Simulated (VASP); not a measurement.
# Y in VASP: single point with PBE+D3(BJ)

Aim: the single point of Y with PBE+D3(BJ).

Everything below comes from runs of VASP 6.6.1. Logs are shortened: lines on timing, memory, paths and dates and some standing lists are left out, and cuts for length are marked.

## Step 1: The cell of the first run

The cell holds a slab with vacuum, 4 atoms: a = 3.587 Å, b = 3.587 Å, c = 30.373 Å, α = 90.00°, β = 90.00°, γ = 120.00°.

## Step 2: Single point, PBE+D3(BJ)

INCAR reads:

```
  PREC = Accurate
  ENCUT = 400
  EDIFF = 1E-6
  ISMEAR = 1
  SIGMA = 0.1
  LREAL = F
  LASPH = T
  NELM = 120
  ALGO = Normal
  ISIF = 2
  LWAVE = F
  LCHARG = T
  LDIPOL = T
  IDIPOL = 3
  DIPOL = 0.5 0.5 0.658
  GGA = PE
  IVDW = 12
  LELF = T
  LVHAR = T
  LVACPOTAV = T
  NBANDS = 30
  GGA_COMPAT = F
  NELMDL = -8
```

KPOINTS reads:

```
Automatic mesh
0
Gamma
  12 12 1
```

POSCAR reads:

```
Y
1.0
    3.5874123856      0.0000000291      0.0000000000
   -1.7937062180      3.1067902452      0.0000000000
    0.0000000000      0.0000000000     30.3726037381
Y
4
Direct
    0.6666666667      0.3333333333      0.5146853040
    0.0000000000      1.0000000000      0.6136947997
    0.6666666667      0.3333333333      0.7062956505
    0.0000000000      1.0000000000      0.7968376882
```

Potentials or basis: VASP PAW PBE potentials, release 64 (Y_sv).

Started as:

```bash
cat potpaw_PBE.64/Y_sv/POTCAR > POTCAR
mpirun -np 1 vasp_std > vasp.out
```

OUTCAR:

```text
PREC = Accurate
   ENCUT = 400
   EDIFF = 1E-6
   ISMEAR = 1
   LREAL = F
   LASPH = T
   NELM = 120
   ISIF = 2
   GGA = PE
   IVDW = 12
   NELMDL = -8
 IVDW          = 12

 ion  position               nearest neighbor table
   1  0.667  0.333  0.515-   2 3.65   2 3.65   2 3.65
   2  0.000  0.000  0.614-   3 3.49   3 3.49   3 3.49   1 3.65   1 3.65   1 3.65
   3  0.667  0.333  0.706-   4 3.44   4 3.44   4 3.44   2 3.49   2 3.49   2 3.49
   4  0.000  0.000  0.797-   3 3.44   3 3.44   3 3.44

  LATTYP: Found a hexagonal cell.
 ALAT       =     3.5874123856
 C/A-ratio  =     8.4664377756

  Lattice vectors:

 A1 = (   3.5874123856,   0.0000000291,   0.0000000000)
 A2 = (  -1.7937062180,   3.1067902452,   0.0000000000)
 A3 = (   0.0000000000,   0.0000000000,  30.3726037381)

Analysis of symmetry for initial positions (statically):
=====================================================================
 Subroutine PRICEL returns:
 Original cell was already a primitive cell.

 Routine SETGRP: Setting up the symmetry group for a
 hexagonal supercell.

 Subroutine GETGRP returns: Found  6 space group operations
 (whereof  6 operations were pure point group operations)
 out of a pool of 24 trial point group operations.

The static configuration has the point symmetry C_3v.

Analysis of symmetry for dynamics (positions and initial velocities):
=====================================================================
 Subroutine PRICEL returns:
 Original cell was already a primitive cell.

 Routine SETGRP: Setting up the symmetry group for a
 hexagonal supercell.

 Subroutine GETGRP returns: Found  6 space group operations
 (whereof  6 operations were pure point group operations)
 out of a pool of 24 trial point group operations.

The dynamic configuration has the point symmetry C_3v.

 Subroutine INISYM returns: Found  6 space group operations
 (whereof  6 operations are pure point group operations),
 and found     1 'primitive' translations

----------------------------------------------------------------------------------------

                                     Primitive cell

  volume of cell :     338.5129

  direct lattice vectors                    reciprocal lattice vectors
     3.587412386  0.000000029  0.000000000     0.278752451  0.160937806  0.000000000
    -1.793706218  3.106790245  0.000000000    -0.000000003  0.321875607  0.000000000
     0.000000000  0.000000000 30.372603738     0.000000000  0.000000000  0.032924408

  length of vectors
     3.587412386  3.587412386 30.372603738     0.321875607  0.321875607  0.032924408

  position of ions in fractional coordinates (direct lattice)
     0.666666667  0.333333333  0.514685304
     0.000000000  0.000000000  0.613694800
     0.666666667  0.333333333  0.706295651
     0.000000000  0.000000000  0.796837688

  ion indices of the primitive-cell ions
   primitive index   ion index
                 1           1
                 2           2
                 3           3
                 4           4

----------------------------------------------------------------------------------------

 KPOINTS: Automatic mesh

Automatic generation of k-mesh.
 Grid dimensions read from file:
 generate k-points for:   12   12    1

 Generating k-lattice:

  Cartesian coordinates                     Fractional coordinates (reciprocal lattice)
     0.023229371  0.013411484  0.000000000     0.083333333  0.000000000  0.000000000
    -0.000000000  0.026822967  0.000000000     0.000000000  0.083333333  0.000000000
     0.000000000  0.000000000  0.032924408     0.000000000  0.000000000  1.000000000

  Length of vectors
     0.026822967  0.026822967  0.032924408

  Shift w.r.t. Gamma in fractional coordinates (k-lattice)
     0.000000000  0.000000000  0.000000000

 Subroutine IBZKPT returns following result:
 ===========================================

 Found     19 irreducible k-points:

 Following reciprocal coordinates:
            Coordinates               Weight
  0.000000  0.000000  0.000000      1.000000
  0.083333  0.000000  0.000000      6.000000
  0.166667  0.000000  0.000000      6.000000
  0.250000  0.000000  0.000000      6.000000
  0.333333  0.000000  0.000000      6.000000
  0.416667  0.000000  0.000000      6.000000
[... 11 lines left out ...]
  0.333333  0.250000  0.000000     12.000000
  0.333333  0.333333  0.000000      2.000000
   k-points           NKPTS =     19   k-points in BZ     NKDIM =     19   number of bands    NBANDS=     30
   number of dos      NEDOS =    301   number of ions     NIONS =      4
   total plane-waves  NPLWV = 115200
   dimension x,y,z NGX =    24 NGY =   24 NGZ =  200
   dimension x,y,z NGXF=    48 NGYF=   48 NGZF=  400
   ions per type =               4
   NGX,Y,Z   is equivalent  to a cutoff of  11.12, 11.12, 10.95 a.u.
   NGXF,Y,Z  is equivalent  to a cutoff of  22.24, 22.24, 21.89 a.u.
 SYSTEM =  unknown system
   PREC   = accura    normal or accurate (medium, high low for compatibility)
   ISTART =      0    job   : 0-new  1-cont  2-samecut
   ICHARG =      2    charge: 1-file 2-atom 10-const
   ISPIN  =      1    spin polarized calculation?
   LNONCOLLINEAR =      F non collinear calculations
   LSORBIT =      F    spin-orbit coupling
   LASPH  =      T    aspherical Exc in radial PAW
   ENCUT  =  400.0 eV  29.40 Ry    5.42 a.u.   5.85  5.85 49.53*2*pi/ulx,y,z
   NELM   =    120;   NELMIN=  2; NELMDL= -8     # of ELM steps
   EDIFF  = 0.1E-05   stopping-criterion for ELM
   LREAL  =      F    real-space projection
   EDIFFG = 0.1E-04   stopping-criterion for IOM
   NSW    =      0    number of steps for IOM
   IBRION =     -1    ionic relax: 0-MD 1-quasi-New 2-CG
   NFREE  =      0    steps in history (QN), initial steepest desc. (CG)
   ISIF   =      2    stress and relaxation
   ISYM   =      2    0-nonsym 1-usesym 2-fastsym
   POTIM  = 0.5000    time-step for ionic-motion
   TEBEG  =    0.0;   TEEND  =   0.0 temperature during run
   PSTRESS=    0.0 pullay stress
   NELECT =      44.0000    total number of electrons
   NUPDOWN=      -1.0000    fix difference up-down
   EMIN   =  10.00;   EMAX   =-10.00  energy-range for DOS
   EFERMI =   0.00;   METHOD = LEGACY
   ISMEAR =     1;   SIGMA  =   0.10  broadening in eV -4-tet -1-fermi 0-gaus
   EFERMI_NEDOS =   21; number of points for ismear=-14 and -15
   IALGO  =     38    algorithm
   IMIX   =      4    mixing-type and parameters
     AMIX     =   0.40;   BMIX     =  1.00
     AMIX_MAG =   1.60;   BMIX_MAG =  1.00
  volume/ion in A,a.u.               =      84.63       571.10
  Fermi-wavevector in a.u.,A,eV,Ry     =   0.829279  1.567110  9.356775  0.687704
  Thomas-Fermi vector in A             =   1.941799
   LORBIT       =      0    0 simple, 1 ext, 2 COOP (PROOUT), +10 PAW based schemes
   GGA     = PE    functional components
   LHFCALC =     F    Hartree Fock is set to
   AEXX    =    0.0000 exact exchange contribution
   IVDW    =    12    specifies the selected vdW correction
   LEPSILON=     F    determine dielectric tensor
   LRPA    =     F    only Hartree local field effects (RPA)
 non-spin polarized calculation
 Methfessel and Paxton  Order N= 1 SIGMA  =   0.10
  energy-cutoff  :      400.00
  volume of cell :      338.51
 maximum number of plane-waves:      6184
 NGX is ok and might be reduce to    24

 dipolmoment           0.000000      0.000000      0.000442 electrons x Angstroem

 number of electron      43.9999997 magnetization

 dipolmoment           0.000000      0.000000     -0.004326 electrons x Angstroem

 Free energy of the ion-electron system (eV)
  ---------------------------------------------------
  ext. energy  EPLUGINS =         0.00000000
  ---------------------------------------------------
  free energy    TOTEN  =       -24.25727563 eV

  energy without entropy =      -24.25405054  energy(sigma->0) =      -24.25620060

 E-fermi :  -0.7511     XC(G=0):  -4.2480

 val. band max:       -0.7602843400   @ k =   0.3333   0.1667   0.0000
 cond. band min:      -0.7378617821   @ k =   0.2500   0.1667   0.0000
 fundamental gap:      0.0224225578
 Fermi energy:        -0.7510858191

 k-point     1 :       0.0000    0.0000    0.0000
  band No.  band energies     occupation
      1     -43.9441      2.00000
      2     -43.7599      2.00000
      3     -43.3267      2.00000
      4     -43.0982      2.00000
      5     -23.9953      2.00000
      6     -23.8574      2.00000
[... 22 lines left out ...]
     29       1.0573     -0.00000
     30       1.0788     -0.00000

 k-point     2 :       0.0833    0.0000    0.0000
  band No.  band energies     occupation
      1     -43.9413      2.00000
      2     -43.7570      2.00000
      3     -43.3238      2.00000
      4     -43.0955      2.00000
      5     -23.9902      2.00000
      6     -23.8513      2.00000
[... 22 lines left out ...]
     29       1.0628     -0.00000
     30       1.1570     -0.00000

 k-point     3 :       0.1667    0.0000    0.0000
  band No.  band energies     occupation
      1     -43.9337      2.00000
      2     -43.7492      2.00000
      3     -43.3157      2.00000
      4     -43.0882      2.00000
      5     -23.9765      2.00000
      6     -23.8349      2.00000
[... 22 lines left out ...]
     29       1.2615      0.00000
     30       1.3275      0.00000

 k-point     4 :       0.2500    0.0000    0.0000
  band No.  band energies     occupation
      1     -43.9233      2.00000
      2     -43.7384      2.00000
      3     -43.3046      2.00000
      4     -43.0782      2.00000
      5     -23.9584      2.00000
      6     -23.8828      2.00000
[... 22 lines left out ...]
     29       1.3878      0.00000
     30       1.4547      0.00000

 k-point     5 :       0.3333    0.0000    0.0000
  band No.  band energies     occupation
      1     -43.9128      2.00000
      2     -43.7276      2.00000
      3     -43.2935      2.00000
      4     -43.0681      2.00000
      5     -23.9868      2.00000
      6     -23.9400      2.00000
[... 22 lines left out ...]
     29       1.2181     -0.00000
     30       1.7129      0.00000
[... 361 lines left out ...]
     29       0.6480     -0.00000
     30       1.5454      0.00000

 k-point    17 :       0.2500    0.2500    0.0000
  band No.  band energies     occupation
      1     -43.9024      2.00000
      2     -43.7168      2.00000
      3     -43.2824      2.00000
      4     -43.0581      2.00000
      5     -24.0094      2.00000
      6     -23.9223      2.00000
[... 22 lines left out ...]
     29       0.6340     -0.00000
     30       1.3173      0.00000

 k-point    18 :       0.3333    0.2500    0.0000
  band No.  band energies     occupation
      1     -43.8985      2.00000
      2     -43.7128      2.00000
      3     -43.2783      2.00000
      4     -43.0544      2.00000
      5     -24.0129      2.00000
      6     -23.9159      2.00000
[... 22 lines left out ...]
     29       0.3620     -0.00000
     30       1.5458      0.00000

 k-point    19 :       0.3333    0.3333    0.0000
  band No.  band energies     occupation
      1     -43.8971      2.00000
      2     -43.7114      2.00000
      3     -43.2768      2.00000
      4     -43.0530      2.00000
      5     -23.9647      2.00000
      6     -23.9591      2.00000
[... 22 lines left out ...]
     29       0.1486     -0.00000
     30       1.6332      0.00000

------------------------ aborting loop because EDIFF is reached ----------------------------------------

 Edisp (eV)   -1.05729

 E8    (eV) :    -0.5739

  FORCE on cell =-STRESS in cart. coord.  units (eV):
  Direction    XX          YY          ZZ          XY          YZ          ZX
  --------------------------------------------------------------------------------------
  -------------------------------------------------------------------------------------
  Total      -1.17065    -1.17065    -0.88313    -0.00000     0.00000    -0.00000
  in kB      -5.54068    -5.54068    -4.17985    -0.00000     0.00000    -0.00000
  external pressure =       -5.09 kB  Pullay stress =        0.00 kB

 VOLUME and BASIS-vectors are now :
 -----------------------------------------------------------------------------
  energy-cutoff  :      400.00
  volume of cell :      338.51
      direct lattice vectors                 reciprocal lattice vectors
     3.587412386  0.000000029  0.000000000     0.278752451  0.160937806  0.000000000
    -1.793706218  3.106790245  0.000000000    -0.000000003  0.321875607  0.000000000
     0.000000000  0.000000000 30.372603738     0.000000000  0.000000000  0.032924408

 POSITION                                       TOTAL-FORCE (eV/Angst)
 -----------------------------------------------------------------------------------
      1.79371      1.03560     15.63233         0.000000     -0.000000      0.361343
      0.00000      0.00000     18.63951        -0.000000      0.000000     -0.389842
      1.79371      1.03560     21.45204        -0.000000      0.000000      0.015626
      0.00000      0.00000     24.20204        -0.000000      0.000000      0.012873
 -----------------------------------------------------------------------------------
    total drift:                               -0.000000      0.000000      0.013601

  FREE ENERGIE OF THE ION-ELECTRON SYSTEM (eV)
  ---------------------------------------------------
  free  energy   TOTEN  =       -25.3145666173 eV

  energy  without entropy=      -25.3113415251  energy(sigma->0) =      -25.31349159

 vacuum level on the upper side and lower side of the slab         2.504         2.579
```

It took 8.4 min on 1 thread of Intel Xeon 8481C, shared host; peak memory 0.39 GiB.

Results:

```yaml
Free_energy: -25.3146 eV
Largest_force: 0.390 eV/Å
Band_gap_on_the_k_mesh: zero (bands 22 and 23 overlap by 0.29 eV)
Dispersion_energy_per_atom: -0.264 eV
```

Forces in eV/Å, atoms in the order of the input:
```
Y    0.000  0.000  0.361
Y    0.000  0.000 -0.390
Y    0.000  0.000  0.016
Y    0.000  0.000  0.013
```

Levels at points of the mesh, in eV from the Fermi level:
```
           k point  band 18  band 19  band 20  band 21  band 22  band 23  band 24  band 25  band 26  band 27
(0.00, 0.00, 0.00)    -3.84    -2.97    -2.14     0.12     0.18     0.66     1.10     1.59     1.59     1.68
(0.50, 0.00, 0.00)    -1.64    -1.41    -1.26    -0.65    -0.25    -0.07     0.52     0.70     1.29     1.52
```

The gap in the log of VASP goes by the Fermi energy; the results here count the filled bands.